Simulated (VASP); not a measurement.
Set up this calculation in VASP 6.6.1, as the native input.

- Task: relaxation of cell and atoms
- Functional: PBE
- Potentials or basis: VASP PAW PBE potentials, release 64 (W_sv)
- Cutoff: 500 eV
- k mesh: 18 × 18 × 18
- Occupations: gaussian, width 0.1 eV
- Spin: no spin polarisation
- Dipole correction: no
- Further INCAR settings: ALGO = Normal; EDIFF = 1e-07; IBRION = 2; EDIFFG = -0.002; NSW = 100; ISIF = 3

The structure of W lies in POSCAR:

```
W
1.0
   -1.5925604097      1.5925604097      1.5925604097
    1.5925604097     -1.5925604097      1.5925604097
    1.5925604097      1.5925604097     -1.5925604097
W
1
Direct
    0.0000000000      0.0000000000      0.0000000000
```

These files were run (other wordings do the same):

INCAR

```
  PREC = Accurate
  ENCUT = 500
  EDIFF = 1E-7
  ISMEAR = 0
  SIGMA = 0.1
  LREAL = False
  LASPH = True
  NELM = 120
  ALGO = Normal
  ISIF = 3
  LWAVE = False
  LCHARG = False
  GGA = PE
  IBRION = 2
  NSW = 100
  EDIFFG = -0.002
  GGA_COMPAT = False
  NELMIN = 4
```

KPOINTS

```
Automatic mesh
0
Gamma
  18 18 18
```

Potentials or basis: VASP PAW PBE potentials, release 64 (W_sv).

The run is started by

```sh
$ cat potpaw_PBE.64/W_sv/POTCAR > POTCAR
$ mpirun -np 1 vasp_std > vasp.out
```

Results of the run:

```yaml
Relaxed_volume: 16.16 Å³/atom
Relaxed_cell: a = 2.758 Å, b = 2.758 Å, c = 2.758 Å, α = 109.47°, β = 109.47°, γ = 109.47°
Space_group_after_relaxing_to_0.1_Å: Im-3m (No. 229)
Energy_gained_by_relaxing: 0.0 meV/atom
Ionic_steps: 3
Pressure_after_relaxing: 0.0 GPa
Band_gap_on_the_k_mesh: zero (bands 7 and 8 overlap by 6.23 eV)
```

Caveat: spin-orbit coupling is left out, which moves the levels of the heavy elements.

Run time: 67 s on 1 thread of Intel Xeon 8481C, on a shared host, peak memory 0.15 GiB.
